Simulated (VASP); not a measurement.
# Cr (Im-3m) in VASP: single point with LDA

Aim: the single point of Cr with LDA.

All numbers are computed with VASP 6.6.1; they aren't measurements. Logs are shortened: lines on timing, memory, paths and dates and some standing lists are left out, and cuts for length are marked.

**1. The cell of the first run**

It takes space group Im-3m (No. 229, cubic). The conventional cell has a = 2.788 Å, b = 2.788 Å, c = 2.788 Å, α = 90.00°, β = 90.00°, γ = 90.00°. Cr (site symmetry m-3m) has 14 Cr at 2.41 to 2.79 Å within 3.2 Å.

**2. Single point, LDA**

The input, INCAR:

```
SYSTEM = Cr
PREC = Accurate
ENCUT = 520
EDIFF = 1E-7
ISMEAR = 0
SIGMA = 0.1
LREAL = .FALSE.
LASPH = .TRUE.
NELM = 80
ALGO = Fast
ISIF = 2
LWAVE = .FALSE.
LCHARG = .TRUE.
GGA = CA
LELF = .TRUE.
LVHAR = .TRUE.
NBANDS = 12
ISYM = 0
```

The input, KPOINTS:

```
Automatic mesh
0
G
  15 15 17
  0 0 0
```

The input, POSCAR:

```
Cr
1.0
    2.4147516485      0.0000000000      0.0000000000
   -0.8049172162      2.2766496874      0.0000000000
    0.8049172162      1.1383248437      1.9716364648
Cr
1
Direct
    0.0000000000      0.0000000000      0.0000000000
```

Potentials or basis: VASP PAW LDA potentials, release 64 (Cr_pv).

On the command line:

```console
$ cat potpaw_LDA.64/Cr_pv/POTCAR > POTCAR
$ mpirun -np 1 vasp_std > vasp.out
```

OUTCAR:

```text
SYSTEM = Cr
   PREC = Accurate
   ENCUT = 520
   EDIFF = 1E-7
   ISMEAR = 0
   LREAL = .FALSE.
   LASPH = .TRUE.
   NELM = 80
   ISIF = 2
   GGA = CA
   ISYM = 0

 ion  position               nearest neighbor table
   1  0.000  0.000  0.000-

IMPORTANT INFORMATION: All symmetrisations will be switched off!
NOSYMM: (Re-)initialisation of all symmetry stuff for point group C_1.

----------------------------------------------------------------------------------------

                                     Primitive cell

  volume of cell :      10.8392

  direct lattice vectors                    reciprocal lattice vectors
     2.414751648  0.000000000  0.000000000     0.414121262  0.146413976 -0.253596446
    -0.804917216  2.276649687  0.000000000     0.000000000  0.439241929 -0.253596446
     0.804917216  1.138324844  1.971636465     0.000000000  0.000000000  0.507192892

  length of vectors
     2.414751648  2.414751649  2.414751649     0.507192892  0.507192892  0.507192892

  position of ions in fractional coordinates (direct lattice)
     0.000000000  0.000000000  0.000000000

  ion indices of the primitive-cell ions
   primitive index   ion index
                 1           1

----------------------------------------------------------------------------------------

 KPOINTS: Automatic mesh

Automatic generation of k-mesh.
 Grid dimensions read from file:
 generate k-points for:   15   15   17

 Generating k-lattice:

  Cartesian coordinates                     Fractional coordinates (reciprocal lattice)
     0.027608084  0.009760932 -0.016906430     0.066666667  0.000000000  0.000000000
     0.000000000  0.029282795 -0.016906430     0.000000000  0.066666667  0.000000000
     0.000000000  0.000000000  0.029834876     0.000000000  0.000000000  0.058823529

  Length of vectors
     0.033812859  0.033812859  0.029834876

  Shift w.r.t. Gamma in fractional coordinates (k-lattice)
     0.000000000  0.000000000  0.000000000

 -----------------------------------------------------------------------------
|                                                                             |
|           W    W    AA    RRRRR   N    N  II  N    N   GGGG   !!!           |
|           W    W   A  A   R    R  NN   N  II  NN   N  G    G  !!!           |
|           W    W  A    A  R    R  N N  N  II  N N  N  G       !!!           |
|           W WW W  AAAAAA  RRRRR   N  N N  II  N  N N  G  GGG   !            |
|           WW  WW  A    A  R   R   N   NN  II  N   NN  G    G                |
|           W    W  A    A  R    R  N    N  II  N    N   GGGG   !!!           |
|                                                                             |
|     Your reciprocal lattice and k-lattice belong to different lattice       |
|     classes:                                                                |
|                                                                             |
|        The reciprocal lattice is face-centered cubic,                       |
|        whereas your k-lattice is base-centered monoclinic.                  |
|                                                                             |
|     Results are often still useful ...                                      |
|                                                                             |
 -----------------------------------------------------------------------------

 WARNING: IBZKPT: internal override: KBLOWUP is changed to .FALSE.
      ... skipping the blow-up phase ...

 Subroutine IBZKPT returns following result:
 ===========================================

 Found   1913 irreducible k-points:

 Following reciprocal coordinates:
            Coordinates               Weight
  0.000000  0.000000  0.000000      1.000000
  0.066667  0.000000  0.000000      2.000000
  0.133333  0.000000  0.000000      2.000000
  0.200000  0.000000  0.000000      2.000000
  0.266667  0.000000  0.000000      2.000000
  0.333333  0.000000 -0.000000      2.000000
[... 16 lines left out ...]
 -0.066667  0.066667 -0.000000      2.000000
  0.000000  0.133333 -0.000000      2.000000
 [... further k-points ...]
   k-points           NKPTS =   1913   k-points in BZ     NKDIM =   1913   number of bands    NBANDS=     12
   number of dos      NEDOS =    301   number of ions     NIONS =      1
   total plane-waves  NPLWV =   5832
   dimension x,y,z NGX =    18 NGY =   18 NGZ =   18
   dimension x,y,z NGXF=    36 NGYF=   36 NGZF=   36
   ions per type =               1
   NGX,Y,Z   is equivalent  to a cutoff of  12.39, 12.39, 12.39 a.u.
   NGXF,Y,Z  is equivalent  to a cutoff of  24.78, 24.78, 24.78 a.u.
 SYSTEM =  Cr
   PREC   = accura    normal or accurate (medium, high low for compatibility)
   ISTART =      0    job   : 0-new  1-cont  2-samecut
   ICHARG =      2    charge: 1-file 2-atom 10-const
   ISPIN  =      1    spin polarized calculation?
   LNONCOLLINEAR =      F non collinear calculations
   LSORBIT =      F    spin-orbit coupling
   LASPH  =      T    aspherical Exc in radial PAW
   ENCUT  =  520.0 eV  38.22 Ry    6.18 a.u.   4.49  4.49  4.49*2*pi/ulx,y,z
   NELM   =     80;   NELMIN=  2; NELMDL= -5     # of ELM steps
   EDIFF  = 0.1E-06   stopping-criterion for ELM
   LREAL  =      F    real-space projection
   EDIFFG = 0.1E-05   stopping-criterion for IOM
   NSW    =      0    number of steps for IOM
   IBRION =     -1    ionic relax: 0-MD 1-quasi-New 2-CG
   NFREE  =      0    steps in history (QN), initial steepest desc. (CG)
   ISIF   =      2    stress and relaxation
   ISYM   =      0    0-nonsym 1-usesym 2-fastsym
   POTIM  = 0.5000    time-step for ionic-motion
   TEBEG  =    0.0;   TEEND  =   0.0 temperature during run
   PSTRESS=    0.0 pullay stress
   NELECT =      12.0000    total number of electrons
   NUPDOWN=      -1.0000    fix difference up-down
   EMIN   =  10.00;   EMAX   =-10.00  energy-range for DOS
   EFERMI =   0.00;   METHOD = LEGACY
   ISMEAR =     0;   SIGMA  =   0.10  broadening in eV -4-tet -1-fermi 0-gaus
   EFERMI_NEDOS =   21; number of points for ismear=-14 and -15
   IALGO  =     68    algorithm
   IMIX   =      4    mixing-type and parameters
     AMIX     =   0.40;   BMIX     =  1.00
     AMIX_MAG =   1.60;   BMIX_MAG =  1.00
  volume/ion in A,a.u.               =      10.84        73.15
  Fermi-wavevector in a.u.,A,eV,Ry     =   1.693571  3.200385 39.023995  2.868183
  Thomas-Fermi vector in A             =   2.774953
   LORBIT       =      0    0 simple, 1 ext, 2 COOP (PROOUT), +10 PAW based schemes
   GGA     = CA    functional components
   LHFCALC =     F    Hartree Fock is set to
   AEXX    =    0.0000 exact exchange contribution
   IVDW    =     0    specifies the selected vdW correction
   LEPSILON=     F    determine dielectric tensor
   LRPA    =     F    only Hartree local field effects (RPA)
 non-spin polarized calculation
 RMM-DIIS sequential band-by-band and
 Gauss-broadening in eV      SIGMA  =   0.10
  energy-cutoff  :      520.00
  volume of cell :       10.84
 maximum number of plane-waves:       321
 NGX is ok and might be reduce to    18

 number of electron      12.0000011 magnetization

 Free energy of the ion-electron system (eV)
  ---------------------------------------------------
  ext. energy  EPLUGINS =         0.00000000
  ---------------------------------------------------
  free energy    TOTEN  =       -10.62972800 eV

  energy without entropy =      -10.62615961  energy(sigma->0) =      -10.62794381

 E-fermi :  11.7566     XC(G=0): -14.3774

 val. band max:       11.7562462684   @ k =  -0.2000   0.0667   0.0000
 cond. band min:      11.7566977270   @ k =  -0.3333   0.2000   0.1765
 fundamental gap:      0.0004514585
 Fermi energy:        11.7566225624

 k-point     1 :       0.0000    0.0000    0.0000
  band No.  band energies     occupation
      1     -30.5031      2.00000
      2     -30.4996      2.00000
      3     -30.4969      2.00000
      4       3.7291      2.00000
      5      10.7318      2.00000
      6      10.7350      2.00000
      7      10.7379      2.00000
      8      12.9139      0.00000
      9      12.9140      0.00000
     10      17.1343      0.00000
     11      34.5555      0.00000
     12      34.5569      0.00000

 k-point     2 :       0.0667    0.0000    0.0000
  band No.  band energies     occupation
      1     -30.5519      2.00000
      2     -30.5160      2.00000
      3     -30.5004      2.00000
      4       3.9363      2.00000
      5      10.6509      2.00000
      6      10.7209      2.00000
      7      10.8808      2.00000
      8      12.8204      0.00000
      9      12.9198      0.00000
     10      17.1342      0.00000
     11      34.1667      0.00000
     12      34.5182      0.00000

 k-point     3 :       0.1333    0.0000    0.0000
  band No.  band energies     occupation
      1     -30.6989      2.00000
      2     -30.5602      2.00000
      3     -30.5018      2.00000
      4       4.5283      2.00000
      5      10.4211      2.00000
      6      10.6467      2.00000
      7      11.3034      2.00000
      8      12.6307      0.00000
      9      12.9410      0.00000
     10      17.1342      0.00000
     11      33.0114      0.00000
     12      34.1971      0.00000

 k-point     4 :       0.2000    0.0000    0.0000
  band No.  band energies     occupation
      1     -30.9119      2.00000
      2     -30.6253      2.00000
      3     -30.5036      2.00000
      4       5.4021      2.00000
      5      10.0970      2.00000
      6      10.4883      2.00000
      7      11.9607      0.00390
      8      12.5326      0.00000
      9      12.9856      0.00000
     10      17.1341      0.00000
     11      31.1564      0.00000
     12      33.3043      0.00000

 k-point     5 :       0.2667    0.0000    0.0000
  band No.  band energies     occupation
      1     -31.1513      2.00000
      2     -30.6994      2.00000
      3     -30.5057      2.00000
      4       6.3213      2.00000
      5       9.7440      2.00000
      6      10.4404      2.00000
      7      12.6026      0.00000
      8      12.7770      0.00000
      9      13.0572      0.00000
     10      17.1341      0.00000
     11      28.8247      0.00000
     12      32.0464      0.00000
[... 228 lines left out ...]
      1     -30.8282      2.00000
      2     -30.5865      2.00000
      3     -30.5205      2.00000
      4       5.0786      2.00000
      5      10.2686      2.00000
      6      10.4568      2.00000
      7      11.7562      1.00425
      8      12.4858      0.00000
      9      13.0122      0.00000
     10      17.1341      0.00000
     11      32.0973      0.00000
     12      33.4784      0.00000

 k-point    22 :      -0.1333    0.0667    0.0000
  band No.  band energies     occupation
      1     -30.6512      2.00000
      2     -30.5321      2.00000
      3     -30.5157      2.00000
      4       4.3368      2.00000
      5      10.5378      2.00000
      6      10.6109      2.00000
      7      11.1891      2.00000
      8      12.6611      0.00000
      9      12.9490      0.00000
     10      17.1342      0.00000
     11      33.4663      0.00000
     12      34.2667      0.00000

 k-point    23 :      -0.0667    0.0667   -0.0000
  band No.  band energies     occupation
      1     -30.5494      2.00000
      2     -30.5156      2.00000
      3     -30.5033      2.00000
      4       3.9362      2.00000
      5      10.6485      2.00000
      6      10.7209      2.00000
      7      10.8833      2.00000
      8      12.8204      0.00000
      9      12.9197      0.00000
     10      17.1342      0.00000
     11      34.1674      0.00000
     12      34.5178      0.00000

 k-point    24 :       0.0000    0.1333   -0.0000
  band No.  band energies     occupation
      1     -30.6989      2.00000
      2     -30.5602      2.00000
      3     -30.5018      2.00000
      4       4.5283      2.00000
      5      10.4211      2.00000
      6      10.6467      2.00000
      7      11.3034      2.00000
      8      12.6307      0.00000
      9      12.9410      0.00000
     10      17.1342      0.00000
     11      33.0114      0.00000
     12      34.1967      0.00000

 [... further k-points ...]

------------------------ aborting loop because EDIFF is reached ----------------------------------------

  FORCE on cell =-STRESS in cart. coord.  units (eV):
  Direction    XX          YY          ZZ          XY          YZ          ZX
  --------------------------------------------------------------------------------------
  -------------------------------------------------------------------------------------
  Total        0.0108474      0.0034681     -0.0231583     -0.0104345     -0.0013310     -0.0009412
  in kB        1.6034019      0.5126310     -3.4231220     -1.5423677     -0.1967366     -0.1391273
  external PRESSURE =      -0.4356964 kB  Pullay stress =       0.0000000 kB

 VOLUME and BASIS-vectors are now :
 -----------------------------------------------------------------------------
  energy-cutoff  :      520.00
  volume of cell :       10.84
      direct lattice vectors                 reciprocal lattice vectors
     2.414751648  0.000000000  0.000000000     0.414121262  0.146413976 -0.253596446
    -0.804917216  2.276649687  0.000000000     0.000000000  0.439241929 -0.253596446
     0.804917216  1.138324844  1.971636465     0.000000000  0.000000000  0.507192892

 POSITION                                       TOTAL-FORCE (eV/Angst)
 -----------------------------------------------------------------------------------
      0.00000      0.00000      0.00000        -0.000001     -0.000001      0.000000
 -----------------------------------------------------------------------------------
    total drift:                               -0.000001     -0.000001      0.000000

  FREE ENERGIE OF THE ION-ELECTRON SYSTEM (eV)
  ---------------------------------------------------
  free  energy   TOTEN  =       -10.6297280008 eV

  energy  without entropy=      -10.6261596114  energy(sigma->0) =      -10.62794381
```

Run time: 2.7 min. Hardware: 1 thread of Intel Xeon Platinum 8559C (Emerald Rapids), shared host; peak memory 0.34 GiB.

What came out:

```
Free energy            : -10.6297 eV
Pressure               : 0.0 GPa
Band gap on the k mesh : zero (bands 6 and 7 overlap by 3.57 eV)
```

Caveat: the run has no spin polarisation.
